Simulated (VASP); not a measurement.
Crystal: MgPb2N2.

```
Mg Pb N
1.0
     3.39174    0.00000    0.00000
    -1.69587    2.93734    0.00000
     0.00000    0.00000    9.23496
Mg Pb N
1 2 2
Direct
  0.00000 0.00000 0.00000
  0.66667 0.33333 0.28655
  0.33333 0.66667 0.71345
  0.66667 0.33333 0.86182
  0.33333 0.66667 0.13818
```

Base run:

* Program: VASP 6.6.1
* Functional: PBE
* Potentials or basis: VASP PAW PBE potentials, release 64 (Mg, Pb_d, N)
* Cutoff: 600 eV
* k mesh: 6 × 6 × 2
* Occupations: methfessel-paxton, width 0.22 eV
* Spin: no spin polarisation

Its results: band gap on the k mesh 0.61 eV; pressure -0.3 GPa; largest force 0.034 eV/Å.

Problem. The run is repeated on the same cell with these changes: functional from PBE to BLYP; occupations from methfessel-paxton, width 0.22 eV to gaussian, width 0.1 eV. What comes out?

Solution. Band gap on the k mesh 0.76 eV; pressure 3.6 GPa; largest force 0.224 eV/Å.

Caveats: spin-orbit coupling is left out, which moves the levels of the heavy elements; the cell stands under pressure (at least some runs); the PAW data sets were made with another functional, which shifts forces and pressure a little (at least some runs).

A k mesh can miss the band edges.

Wall time of the runs with 5 atoms in the input: PBE single point, 67 s on one MPI rank of Intel Xeon 8481C; BLYP single point, 2.2 min on one MPI rank of Intel Xeon (Emerald Rapids). Launch command: `mpirun -np 1 vasp_std > vasp.out`. The times give a sense of scale, and aren't a controlled comparison. The hosts were shared with other jobs, which can slow a run.
